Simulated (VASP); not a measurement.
# C (P6_3/m) in VASP: relaxation of cell and atoms with PBE

Aim: the relaxation of cell and atoms of C with PBE.

Program: VASP 6.6.1. These are calculated values, not measurements. Logs are shortened: lines on timing, memory, paths and dates and some standing lists are left out, and cuts for length are marked.

## 1. The cell of the first run

It takes space group P6_3/m (No. 176, hexagonal). The conventional cell has a = 4.724 Å, b = 4.724 Å, c = 2.935 Å, α = 90.00°, β = 90.00°, γ = 120.00°. Within 2.4 Å of C (site symmetry m) lie 13 C at 1.81 to 2.21 Å. Within 2.4 Å of C (site symmetry -6) lie 9 C at 1.84 to 1.95 Å. C (site symmetry -3) has 8 C at 1.47 to 1.81 Å within 2.0 Å.

## 2. Relaxation of cell and atoms, PBE

The input, INCAR:

```
PREC = Accurate
ENCUT = 1300
EDIFF = 1E-7
ISMEAR = 0
SIGMA = 0.1
LREAL = F
LASPH = T
NELM = 120
ALGO = Normal
ISIF = 3
LWAVE = F
LCHARG = F
GGA = PE
IBRION = 2
NSW = 90
EDIFFG = -0.04
GGA_COMPAT = F
NELMIN = 4
```

The input, KPOINTS:

```
regular mesh
0
Gamma
  6 6 6
```

The input, POSCAR:

```
C
1.0
    4.7236937000      0.0000000000      0.0000000000
   -2.3618468500      4.0908387400      0.0000000000
    0.0000000000      0.0000000000      2.9353966100
C
10
Direct
    0.3048500100      0.9218300000      0.7500000000
    0.6951499900      0.0781700000      0.2500000000
    0.6169799900      0.6951499900      0.7500000000
    0.3830200100      0.3048500100      0.2500000000
    0.0781700000      0.3830200100      0.7500000000
    0.9218300000      0.6169799900      0.2500000000
    0.6666666700      0.3333333300      0.7500000000
    0.3333333300      0.6666666700      0.2500000000
    0.0000000000      0.0000000000      0.0000000000
    0.0000000000      0.0000000000      0.5000000000
```

Potentials or basis: VASP PAW PBE potentials, release 64 (C_h).

On the command line:

```sh
> cat potpaw_PBE.64/C_h/POTCAR > POTCAR
> mpirun -np 1 vasp_std > vasp.out
```

OUTCAR:

```text
PREC = Accurate
   ENCUT = 1300
   EDIFF = 1E-7
   ISMEAR = 0
   LREAL = F
   LASPH = T
   NELM = 120
   ISIF = 3
   GGA = PE
   IBRION = 2
   NSW = 90
   EDIFFG = -0.04
   NELMIN = 4

 ion  position               nearest neighbor table
   1  0.305  0.922  0.750-
   2  0.695  0.078  0.250-
   3  0.617  0.695  0.750-
   4  0.383  0.305  0.250-
   5  0.078  0.383  0.750-
   6  0.922  0.617  0.250-
   7  0.667  0.333  0.750-
   8  0.333  0.667  0.250-
   9  0.000  0.000  0.000-  10 1.47  10 1.47
  10  0.000  0.000  0.500-   9 1.47   9 1.47

  LATTYP: Found a hexagonal cell.
 ALAT       =     4.7236937000
 C/A-ratio  =     0.6214197610

  Lattice vectors:

 A1 = (   4.7236937000,   0.0000000000,   0.0000000000)
 A2 = (  -2.3618468500,   4.0908387400,   0.0000000000)
 A3 = (   0.0000000000,   0.0000000000,   2.9353966100)

Analysis of symmetry for initial positions (statically):
=====================================================================
 Subroutine PRICEL returns:
 Original cell was already a primitive cell.

 Routine SETGRP: Setting up the symmetry group for a
 hexagonal supercell.

 Subroutine GETGRP returns: Found 12 space group operations
 (whereof  6 operations were pure point group operations)
 out of a pool of 24 trial point group operations.

The static configuration has the point symmetry S_6 .
 The point group associated with its full space group is C_6h.

Analysis of symmetry for dynamics (positions and initial velocities):
=====================================================================
 Subroutine PRICEL returns:
 Original cell was already a primitive cell.

 Routine SETGRP: Setting up the symmetry group for a
 hexagonal supercell.

 Subroutine GETGRP returns: Found 12 space group operations
 (whereof  6 operations were pure point group operations)
 out of a pool of 24 trial point group operations.

The dynamic configuration has the point symmetry S_6 .
 The point group associated with its full space group is C_6h.

 Subroutine INISYM returns: Found 12 space group operations
 (whereof  6 operations are pure point group operations),
 and found     1 'primitive' translations

----------------------------------------------------------------------------------------

                                     Primitive cell

  volume of cell :      56.7232

  direct lattice vectors                    reciprocal lattice vectors
     4.723693700  0.000000000  0.000000000     0.211698739  0.122224324  0.000000000
    -2.361846850  4.090838740  0.000000000     0.000000000  0.244448648  0.000000000
     0.000000000  0.000000000  2.935396610     0.000000000  0.000000000  0.340669467

  length of vectors
     4.723693700  4.723693697  2.935396610     0.244448648  0.244448648  0.340669467

  position of ions in fractional coordinates (direct lattice)
     0.304850010  0.921830000  0.750000000
     0.695149990  0.078170000  0.250000000
     0.616979990  0.695149990  0.750000000
     0.383020010  0.304850010  0.250000000
     0.078170000  0.383020010  0.750000000
     0.921830000  0.616979990  0.250000000
     0.666666670  0.333333330  0.750000000
     0.333333330  0.666666670  0.250000000
     0.000000000  0.000000000  0.000000000
     0.000000000  0.000000000  0.500000000

  ion indices of the primitive-cell ions
   primitive index   ion index
                 1           1
                 2           2
                 3           3
                 4           4
                 5           5
                 6           6
                 7           7
                 8           8
                 9           9
                10          10

----------------------------------------------------------------------------------------

 KPOINTS: regular mesh

Automatic generation of k-mesh.
 Grid dimensions read from file:
 generate k-points for:    6    6    6

 Generating k-lattice:

  Cartesian coordinates                     Fractional coordinates (reciprocal lattice)
     0.035283123  0.020370721  0.000000000     0.166666667  0.000000000  0.000000000
     0.000000000  0.040741441  0.000000000     0.000000000  0.166666667  0.000000000
     0.000000000  0.000000000  0.056778245     0.000000000  0.000000000  0.166666667

  Length of vectors
     0.040741441  0.040741441  0.056778245

  Shift w.r.t. Gamma in fractional coordinates (k-lattice)
     0.000000000  0.000000000  0.000000000

 Subroutine IBZKPT returns following result:
 ===========================================

 Found     32 irreducible k-points:

 Following reciprocal coordinates:
            Coordinates               Weight
  0.000000  0.000000  0.000000      1.000000
  0.166667 -0.000000  0.000000      6.000000
  0.333333  0.000000  0.000000      6.000000
  0.500000 -0.000000  0.000000      3.000000
  0.166667  0.166667  0.000000      6.000000
  0.333333  0.166667  0.000000      6.000000
[... 16 lines left out ...]
 -0.333333  0.500000 -0.333333     12.000000
  0.333333  0.333333  0.333333      4.000000
 [... further k-points ...]
   k-points           NKPTS =     32   k-points in BZ     NKDIM =     32   number of bands    NBANDS=     26
   number of dos      NEDOS =    301   number of ions     NIONS =     10
   total plane-waves  NPLWV = 112896
   dimension x,y,z NGX =    56 NGY =   56 NGZ =   36
   dimension x,y,z NGXF=   112 NGYF=  112 NGZF=   72
   ions per type =              10
   NGX,Y,Z   is equivalent  to a cutoff of  19.71, 19.71, 20.39 a.u.
   NGXF,Y,Z  is equivalent  to a cutoff of  39.42, 39.42, 40.78 a.u.
 SYSTEM =  unknown system
   PREC   = accura    normal or accurate (medium, high low for compatibility)
   ISTART =      0    job   : 0-new  1-cont  2-samecut
   ICHARG =      2    charge: 1-file 2-atom 10-const
   ISPIN  =      1    spin polarized calculation?
   LNONCOLLINEAR =      F non collinear calculations
   LSORBIT =      F    spin-orbit coupling
   LASPH  =      T    aspherical Exc in radial PAW
   ENCUT  = 1300.0 eV  95.55 Ry    9.77 a.u.  13.89 13.89  8.63*2*pi/ulx,y,z
   NELM   =    120;   NELMIN=  4; NELMDL= -5     # of ELM steps
   EDIFF  = 0.1E-06   stopping-criterion for ELM
   LREAL  =      F    real-space projection
   EDIFFG = -.4E-01   stopping-criterion for IOM
   NSW    =     90    number of steps for IOM
   IBRION =      2    ionic relax: 0-MD 1-quasi-New 2-CG
   NFREE  =      1    steps in history (QN), initial steepest desc. (CG)
   ISIF   =      3    stress and relaxation
   ISYM   =      2    0-nonsym 1-usesym 2-fastsym
   POTIM  = 0.5000    time-step for ionic-motion
   TEBEG  =    0.0;   TEEND  =   0.0 temperature during run
   PSTRESS=    0.0 pullay stress
   NELECT =      40.0000    total number of electrons
   NUPDOWN=      -1.0000    fix difference up-down
   EMIN   =  10.00;   EMAX   =-10.00  energy-range for DOS
   EFERMI =   0.00;   METHOD = LEGACY
   ISMEAR =     0;   SIGMA  =   0.10  broadening in eV -4-tet -1-fermi 0-gaus
   EFERMI_NEDOS =   21; number of points for ismear=-14 and -15
   IALGO  =     38    algorithm
   IMIX   =      4    mixing-type and parameters
     AMIX     =   0.40;   BMIX     =  1.00
     AMIX_MAG =   1.60;   BMIX_MAG =  1.00
  volume/ion in A,a.u.               =       5.67        38.28
  Fermi-wavevector in a.u.,A,eV,Ry     =   1.457162  2.753637 28.889542  2.123321
  Thomas-Fermi vector in A             =   2.573996
   LORBIT       =      0    0 simple, 1 ext, 2 COOP (PROOUT), +10 PAW based schemes
   GGA     = PE    functional components
   LHFCALC =     F    Hartree Fock is set to
   AEXX    =    0.0000 exact exchange contribution
   IVDW    =     0    specifies the selected vdW correction
   LEPSILON=     F    determine dielectric tensor
   LRPA    =     F    only Hartree local field effects (RPA)
 conjugate gradient relaxation of ions
 non-spin polarized calculation
 Gauss-broadening in eV      SIGMA  =   0.10
  energy-cutoff  :     1300.00
  volume of cell :       56.72
 maximum number of plane-waves:      6068
   NGX = 27   NGY = 27   NGZ = 17

--------------------------------------- Ionic step        1  -------------------------------------------

 number of electron      40.0000000 magnetization

 Free energy of the ion-electron system (eV)
  ---------------------------------------------------
  ext. energy  EPLUGINS =         0.00000000
  ---------------------------------------------------
  free energy    TOTEN  =       -50.40481066 eV

  energy without entropy =      -50.38912230  energy(sigma->0) =      -50.39696648

 E-fermi :  12.6438     XC(G=0): -13.9251

 val. band max:       12.6265270552   @ k =   0.3333   0.1667   0.1667
 cond. band min:      12.6583412730   @ k =   0.0000   0.0000   0.1667
 fundamental gap:      0.0318142178
 Fermi energy:        12.6437592970

 k-point     1 :       0.0000    0.0000    0.0000
  band No.  band energies     occupation
      1     -10.7169      2.00000
      2      -4.9939      2.00000
      3      -3.1241      2.00000
      4      -3.1241      2.00000
      5      -2.4334      2.00000
      6      -1.5517      2.00000
[... 685 lines left out ...]
     25      16.1771      0.00000
     26      16.1988      0.00000

 [... further k-points ...]

------------------------ aborting loop because EDIFF is reached ----------------------------------------

  FORCE on cell =-STRESS in cart. coord.  units (eV):
  Direction    XX          YY          ZZ          XY          YZ          ZX
  --------------------------------------------------------------------------------------
  -------------------------------------------------------------------------------------
  Total       12.5025620     12.5025620     26.9215673      0.0000000     -0.0000000      0.0000000
  in kB      353.1414717    353.1414710    760.4138976      0.0000007     -0.0000000      0.0000000
  external PRESSURE =     488.8989468 kB  Pullay stress =       0.0000000 kB
[... 113 lines left out ...]
  FREE ENERGIE OF THE ION-ELECTRON SYSTEM (eV)
  ---------------------------------------------------
  free  energy   TOTEN  =       -53.6199760580 eV

  energy  without entropy=      -53.5968190869  energy(sigma->0) =      -53.60839757

[... ionic steps 4 to 26 ...]

--------------------------------------- Ionic step       27  -------------------------------------------

 number of electron      39.9999998 magnetization

------------------------ aborting loop because EDIFF is reached ----------------------------------------
[... 83 lines left out ...]
--------------------------------------- Ionic step       29  -------------------------------------------

 number of electron      39.9999998 magnetization

 Free energy of the ion-electron system (eV)
  ---------------------------------------------------
  ext. energy  EPLUGINS =         0.00000000
  ---------------------------------------------------
  free energy    TOTEN  =       -69.42873447 eV

  energy without entropy =      -69.42217127  energy(sigma->0) =      -69.42545287

 E-fermi :   8.0379     XC(G=0): -11.2996

 val. band max:        7.9892391207   @ k =   0.1667   0.1667   0.1667
 cond. band min:       8.0440658272   @ k =   0.5000  -0.0000   0.0000
 fundamental gap:      0.0548267065
 Fermi energy:         8.0378804665

 k-point     1 :       0.0000    0.0000    0.0000
  band No.  band energies     occupation
      1     -14.7013      2.00000
      2     -11.7255      2.00000
      3      -8.1512      2.00000
      4      -7.8960      2.00000
      5      -7.5309      2.00000
      6      -5.5138      2.00000
[... 685 lines left out ...]
     25      10.5453      0.00000
     26      10.5453      0.00000

 [... further k-points ...]

------------------------ aborting loop because EDIFF is reached ----------------------------------------

  FORCE on cell =-STRESS in cart. coord.  units (eV):
  Direction    XX          YY          ZZ          XY          YZ          ZX
  --------------------------------------------------------------------------------------
  -------------------------------------------------------------------------------------
  Total       -0.2690091     -0.2690091     -0.0879303     -0.0000000     -0.0000000     -0.0000000
  in kB       -5.4978293     -5.4978293     -1.7970602     -0.0000008     -0.0000000     -0.0000000
  external PRESSURE =      -4.2642396 kB  Pullay stress =       0.0000000 kB
[... 25 lines left out ...]
  FREE ENERGIE OF THE ION-ELECTRON SYSTEM (eV)
  ---------------------------------------------------
  free  energy   TOTEN  =       -69.4287344707 eV

  energy  without entropy=      -69.4221712657  energy(sigma->0) =      -69.42545287

 reached required accuracy - stopping structural energy minimisation
```

Wall time 29 min (1 thread of Intel Xeon 6975P-C (Granite Rapids), shared host); peak memory 0.39 GiB.

Results:

```yaml
Free_energy: -69.4287 eV
Relaxed_volume: 7.84 Å³/atom
Relaxed_cell: a = 4.284 Å, b = 4.284 Å, c = 4.932 Å, α = 90.00°, β = 90.00°, γ = 120.00°
Space_group_after_relaxing_to_0.1_Å: P6_3/mmc (No. 194)
Pressure_after_relaxing: -0.4 GPa
Largest_force_after_relaxing: 0.035 eV/Å
Band_gap_on_the_k_mesh: zero (bands 20 and 21 overlap by 0.90 eV)
```

Forces on the atoms (eV/Å):
```
C    0.035  0.004  0.000
C   -0.035 -0.004  0.000
C   -0.014 -0.032  0.000
C    0.014  0.032  0.000
C   -0.021  0.028  0.000
C    0.021 -0.028  0.000
C    0.000  0.000  0.000
C    0.000  0.000  0.000
C    0.000  0.000  0.000
C    0.000  0.000  0.000
```

Final structure:
```cif
data_structure
_symmetry_space_group_name_H-M 'P 1'
_symmetry_Int_Tables_number 1
_cell_length_a 4.2842
_cell_length_b 4.2842
_cell_length_c 4.9319
_cell_angle_alpha 90.000
_cell_angle_beta 90.000
_cell_angle_gamma 120.000
_cell_volume 78.39
loop_
_atom_site_label
_atom_site_type_symbol
_atom_site_fract_x
_atom_site_fract_y
_atom_site_fract_z
_atom_site_occupancy
C1 C 0.28393 0.14385 0.75000 1
C2 C 0.71607 0.85615 0.25000 1
C3 C 0.85992 0.71607 0.75000 1
C4 C 0.14008 0.28393 0.25000 1
C5 C 0.85615 0.14008 0.75000 1
C6 C 0.14385 0.85992 0.25000 1
C7 C 0.66667 0.33333 0.75000 1
C8 C 0.33333 0.66667 0.25000 1
C9 C 0.00000 0.00000 0.00000 1
C10 C 0.00000 0.00000 0.50000 1
```

Levels at points of the mesh, in eV from the Fermi level:
```csv
k point,band 17,band 18,band 19,band 20,band 21,band 22,band 23,band 24
"(0.00, 0.00, 0.00)",-3.54,-1.39,-0.25,-0.25,1.22,1.22,2.43,2.43
"(0.50, 0.00, 0.00)",-4.64,-1.11,-0.86,-0.61,-0.31,0.01,0.23,2.54
"(0.00, 0.00, 0.50)",-2.88,-2.88,-2.86,-2.86,1.65,1.65,1.65,1.65
"(0.50, 0.00, 0.50)",-2.41,-2.41,-2.27,-2.27,-0.33,-0.33,1.96,1.96
```

Caveat: the volume moved by over 15 % at a fixed basis, so the end points are rough; this functional lacks dispersion, which binds layers or chains, so the pressure and a relaxed spacing across them are unreliable.

The gap in the log of VASP goes by the Fermi energy; the results here count the filled bands.